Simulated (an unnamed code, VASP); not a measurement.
# ZnS: VASP beside the unnamed code

```
CELL_PARAMETERS angstrom
3.80672 0.00000 0.00000
-1.90336 3.29672 0.00000
0.00000 0.00000 6.24574
ATOMIC_POSITIONS crystal
Zn 0.27423 0.66667 0.07744
Zn 0.66667 0.33333 0.50539
S 0.33333 0.66667 0.37961
S 0.66667 0.33333 0.87961
```

Alike in both runs: task single point; functional r2SCAN; k mesh 6 × 6 × 4; occupations gaussian, width 0.05 eV; no spin polarisation.

|  | VASP | unnamed code |
| --- | --- | --- |
| version | VASP 6.6.1 | unnamed code |
| potentials or method | VASP PAW PBE potentials, release 64 (Zn, S) | scalar-relativistic, plane waves, PAW |
| plane-wave cutoff (eV) | 520 | 500 |
| valence electrons in the cell | 36 | 36 |

```tsv
	VASP	unnamed code	unnamed code less VASP
gap on the k mesh at the Fermi level (eV)	1.96	1.98	+0.014
least direct gap on the mesh (eV)	1.96	1.98	+0.014
pressure (GPa)	6.3	6.1	-0.22
traceless stress, the component that is largest in VASP (GPa)	14.64	14.36	-0.275
rms of the force components (eV/Å)	3.019	2.964	-0.0550
```

VASP's potentials were made for PBE, not for r2SCAN. Atom by atom the forces differ by 0.056 eV/Å (rms over components). With one functional, cell and mesh, what is left measures potentials, basis and numerics.

Cost of the runs:

- unnamed code: 18 s of wall time on 2 threads of an Arm Neoverse V2, started by `dft run input.yaml --threads 2 --pin off --max-ram 5120MiB --backend cpu --events-out ev --progress --plain --runs-dir out`.

Each run was timed once on a host shared with other jobs, which can slow it. A run may also have computed things that aren't shown. The unnamed code was a development build.
